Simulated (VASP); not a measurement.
Wanted: the native input for a VASP 6.6.1 run.

| Item | Value |
| --- | --- |
| Task | single point |
| Functional | revPBE |
| Dispersion | D3(BJ) |
| Potentials or basis | VASP PAW PBE potentials, release 64 (As) |
| Cutoff | 400 eV |
| k mesh | 12 × 12 × 1 |
| Occupations | gaussian, width 0.04 eV |
| Spin | no spin polarisation |
| Dipole correction | yes |
| Further INCAR settings | ALGO = Normal; EDIFF = 1e-06; NBANDS = 12; NELMDL = -8 |

The structure of As lies in POSCAR:

```
As
1.0
    3.5447366952      0.0000000000      0.0000000000
   -1.7723683476      3.0698320278      0.0000000000
    0.0000000000      0.0000000000     22.0600000000
As
2
Direct
    0.0000000000      0.0000000000      0.5847661052
    0.6666666667      0.3333333333      0.6484888770
```

One way to write it, as run:

INCAR

```
ALGO     = Normal         # electronic algorithm
DIPOL    = 0.5 0.5 0.617
EDIFF    = 1E-6           # SCF threshold, eV
ENCUT    = 400            # plane-wave cutoff, eV
GGA      = RE             # functional
GGA_COMPAT= F            
IDIPOL   = 3            
ISIF     = 2              # what is computed and relaxed
ISMEAR   = 0              # smearing method
IVDW     = 12             # dispersion correction
LASPH    = T              # aspherical terms in the spheres
LCHARG   = F              # write CHGCAR
LDIPOL   = T            
LREAL    = F              # projectors in reciprocal space
LWAVE    = F              # write WAVECAR
NBANDS   = 12             # bands
NELM     = 120            # most SCF steps
NELMDL   = -8           
PREC     = Accurate       # precision mode
SIGMA    = 0.04           # smearing width, eV
```

KPOINTS

```
k-points
0
Gamma
  12 12 1
```

Potentials or basis: VASP PAW PBE potentials, release 64 (As).

Run with:

```console
$ cat potpaw_PBE.64/As/POTCAR > POTCAR
$ mpirun -np 1 vasp_std > vasp.out
```

It gave:

- Largest force: 0.143 eV/Å
- Band gap on the k mesh: 1.52 eV (least direct gap 2.16 eV)
- Dispersion energy per atom: -0.438 eV

Caveat: the PAW data sets were made with another functional, which shifts forces and pressure a little.

Run time: 57 s on 1 thread of Intel Xeon 8481C (shared host), peak memory 0.27 GiB.
